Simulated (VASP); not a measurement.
# TiC in VASP: a series of runs, part 2 of 2

VASP 6.6.1.

## Step 3: Single point, PBE

This run uses another cell than the first one, of 12.84 Å³/atom.

INCAR reads:

```
PREC = Accurate ; ENCUT = 520
EDIFF = 1E-7 ; ISMEAR = 0
SIGMA = 0.1 ; LREAL = F
LASPH = T ; NELM = 60
ALGO = Normal ; ISIF = 2
LWAVE = F ; LCHARG = F
GGA = PE ; NBANDS = 33
```

KPOINTS reads:

```
regular mesh
0
Gamma
  10 10 10
```

POSCAR reads:

```
TiC
1.0
    4.2553435060      0.0000000000      0.0000000000
    0.0000000000      4.2553435060      0.0000000000
    0.0000000000      0.0000000000      4.2553435060
Ti C
3 3
Direct
    0.5000000000      0.5000000000      0.0000000000
    0.0000000000      0.5000000000      0.5000000000
    0.5000000000      0.0000000000      0.5000000000
    0.0000000000      0.5000000000      0.0000000000
    0.5000000000      0.0000000000      0.0000000000
    0.0000000000      0.0000000000      0.5000000000
```

Potentials or basis: VASP PAW PBE potentials, release 64 (Ti_sv, C).

Run with:

```bash
$ cat potpaw_PBE.64/Ti_sv/POTCAR potpaw_PBE.64/C/POTCAR > POTCAR
$ mpirun -np 1 vasp_std > vasp.out
```

OUTCAR:

```text
PREC = Accurate
   ENCUT = 520
   EDIFF = 1E-7
   ISMEAR = 0
   LREAL = F
   LASPH = T
   NELM = 60
   ISIF = 2
   GGA = PE

 ion  position               nearest neighbor table
   1  0.500  0.500  0.000-   4 2.13   5 2.13   5 2.13   4 2.13
   2  0.000  0.500  0.500-   4 2.13   6 2.13   4 2.13   6 2.13
   3  0.500  0.000  0.500-   5 2.13   6 2.13   5 2.13   6 2.13
   4  0.000  0.500  0.000-   1 2.13   2 2.13   2 2.13   1 2.13
   5  0.500  0.000  0.000-   1 2.13   3 2.13   3 2.13   1 2.13
   6  0.000  0.000  0.500-   2 2.13   3 2.13   2 2.13   3 2.13

  LATTYP: Found a simple cubic cell.
[... 1069 lines left out ...]
  -------------------------------------------------------------------------------------
  Total        0.0125248      0.0125248      0.0125248      0.0000000      0.0000000     -0.0000000
  in kB        0.2604210      0.2604210      0.2604210      0.0000000      0.0000000     -0.0000000
  external PRESSURE =       0.2604210 kB  Pullay stress =       0.0000000 kB

 VOLUME and BASIS-vectors are now :
 -----------------------------------------------------------------------------
  energy-cutoff  :      520.00
  volume of cell :       77.06
      direct lattice vectors                 reciprocal lattice vectors
     4.255343506  0.000000000  0.000000000     0.234998655  0.000000000  0.000000000
     0.000000000  4.255343506  0.000000000     0.000000000  0.234998655  0.000000000
     0.000000000  0.000000000  4.255343506     0.000000000  0.000000000  0.234998655

 POSITION                                       TOTAL-FORCE (eV/Angst)
 -----------------------------------------------------------------------------------
      2.12767      2.12767      0.00000         0.000000      0.000000      0.000000
      0.00000      2.12767      2.12767         0.000000      0.000000      0.000000
      2.12767      0.00000      2.12767         0.000000      0.000000      0.000000
      0.00000      2.12767      0.00000         0.000000      0.000000      0.000000
      2.12767      0.00000      0.00000         0.000000      0.000000      0.000000
      0.00000      0.00000      2.12767         0.000000      0.000000      0.000000
 -----------------------------------------------------------------------------------
    total drift:                                0.000000     -0.000000     -0.000000

  FREE ENERGIE OF THE ION-ELECTRON SYSTEM (eV)
  ---------------------------------------------------
  free  energy   TOTEN  =       -48.1600841647 eV

  energy  without entropy=      -48.1330378489  energy(sigma->0) =      -48.14656101
```

OSZICAR:

```text
N       E                     dE             d eps       ncg     rms          rms(c)
DAV:   1     0.598346494297E+03    0.59835E+03   -0.23791E+04  3728   0.172E+03
DAV:   2     0.277838898045E+02   -0.57056E+03   -0.54983E+03  3700   0.518E+02
DAV:   3    -0.542265950766E+02   -0.82010E+02   -0.76588E+02  6122   0.163E+02
DAV:   4    -0.623394692088E+02   -0.81129E+01   -0.80583E+01  5509   0.482E+01
[... 18 lines left out ...]
DAV:  23    -0.481601083035E+02    0.20360E-04   -0.23044E-05  4605   0.302E-02    0.500E-02
DAV:  24    -0.481600928111E+02    0.15492E-04   -0.14799E-05  5264   0.189E-02    0.287E-02
DAV:  25    -0.481600846364E+02    0.81747E-05   -0.18280E-05  5080   0.210E-02    0.938E-03
DAV:  26    -0.481600842603E+02    0.37612E-06   -0.10970E-06  5581   0.579E-03    0.273E-03
DAV:  27    -0.481600841647E+02    0.95590E-07   -0.20738E-07  3296   0.217E-03
   1 F= -.48160084E+02 E0= -.48146561E+02  d E =-.270463E-01
```

It took 9 min on 1 thread of AMD EPYC 7R13, shared host; peak memory 0.22 GiB.

Results:

```
Free energy            : -48.1601 eV
Pressure               : 0.0 GPa
Band gap on the k mesh : zero (bands 24 and 25 overlap by 0.89 eV)
```

Levels at points of the mesh, in eV from the Fermi level:
```csv
k point,band 22,band 23,band 24,band 25,band 26,band 27
"(0.00, 0.00, 0.00)",-0.63,0.44,0.44,0.44,1.82,1.82
"(0.50, 0.00, 0.00)",-0.90,-0.29,0.05,0.14,0.14,1.46
"(0.50, 0.50, 0.00)",-1.57,-1.57,-0.59,-0.08,0.84,0.84
"(0.50, 0.50, 0.50)",-2.87,0.42,0.42,0.42,0.53,0.85
```

## Step 4: Relaxation of cell and atoms, PBE

INCAR reads:

```
ALGO = Normal ; EDIFF = 1E-6
EDIFFG = -0.01 ; ENCUT = 600
GGA = PE ; IBRION = 2
ISIF = 3 ; ISMEAR = 0
LASPH = True ; LCHARG = False
LREAL = False ; LWAVE = False
NELM = 60 ; NSW = 100
PREC = Accurate ; SIGMA = 0.1
```

KPOINTS reads:

```
k-points
0
Gamma
  10 10 10
```

Edit POSCAR of step 3 so:

```diff
@@ -2,5 +2,5 @@
 1.0
-    4.2553435060      0.0000000000      0.0000000000
-    0.0000000000      4.2553435060      0.0000000000
-    0.0000000000      0.0000000000      4.2553435060
+    4.2520158182      0.0000000000      0.0000000000
+    0.0000000000      4.2520158182      0.0000000000
+    0.0000000000      0.0000000000      4.2520158182
 Ti C
```

Run with:

```bash
$ cat potpaw_PBE.64/Ti_sv/POTCAR potpaw_PBE.64/C/POTCAR > POTCAR
$ mpirun -np 1 vasp_std > vasp.out
```

Run time: 18 min. Hardware: 1 thread of AMD EPYC 7R13, shared host; peak memory 0.26 GiB.

It converged, with:

```
Free energy                           : -48.1602 eV
Relaxed volume                        : 12.84 Å³/atom
Relaxed cell                          : a = 4.255 Å, b = 4.255 Å, c = 4.255 Å, α = 90.00°, β = 90.00°, γ = 90.00°
Space group after relaxing (to 0.1 Å) : Pm-3m (No. 221)
Energy gained by relaxing             : 0.0 meV/atom
Ionic steps                           : 3
Pressure after relaxing               : 0.0 GPa
Band gap on the k mesh                : zero (bands 24 and 25 overlap by 0.89 eV)
```

The path:
```tsv
step	energy change (eV)	largest force (eV/Å)	pressure (GPa)	volume (Å³)
1	0.0000	0.0000	0.35	76.87
2	0.0000	0.0000	-0.29	77.19
3	-0.0002	0.0000	-0.01	77.04
```

Final structure:
```
CELL_PARAMETERS angstrom
4.25498 0.00000 0.00000
0.00000 4.25498 0.00000
0.00000 0.00000 4.25498
ATOMIC_POSITIONS crystal
Ti 0.50000 0.50000 0.00000
Ti 0.00000 0.50000 0.50000
Ti 0.50000 0.00000 0.50000
C 0.00000 0.50000 0.00000
C 0.50000 0.00000 0.00000
C 0.00000 0.00000 0.50000
```

Levels at points of the mesh, in eV from the Fermi level:
```
           k point  band 22  band 23  band 24  band 25  band 26  band 27
(0.00, 0.00, 0.00)    -0.63     0.44     0.44     0.44     1.82     1.82
(0.50, 0.00, 0.00)    -0.90    -0.29     0.05     0.14     0.14     1.46
(0.50, 0.50, 0.00)    -1.57    -1.57    -0.59    -0.08     0.84     0.84
(0.50, 0.50, 0.50)    -2.87     0.42     0.42     0.42     0.53     0.85
```

## Step 5: Summary

```tsv
task	cell	k mesh	cutoff (eV)	gap on the mesh (eV)	pressure (GPa)
single point	a = 4.249, b = 4.249, c = 4.257 Å, 6 atoms, atomic positions A	4 × 4 × 4	520	none	0.1
single point	a = 4.255 Å, 6 atoms, atomic positions B	10 × 10 × 10	520	none	0.0
relaxation of cell and atoms	relaxed from a = 4.252 Å, 6 atoms, atomic positions B	10 × 10 × 10	600	none	0.0
```

Alike in all rows: level PBE; potentials or basis VASP PAW PBE potentials, release 64 (Ti_sv, C); no spin polarisation; smearing gaussian 0.1 eV.

Caveats: some runs use coarse meshes.

Absolute energies hang on the potentials; compare differences alone.
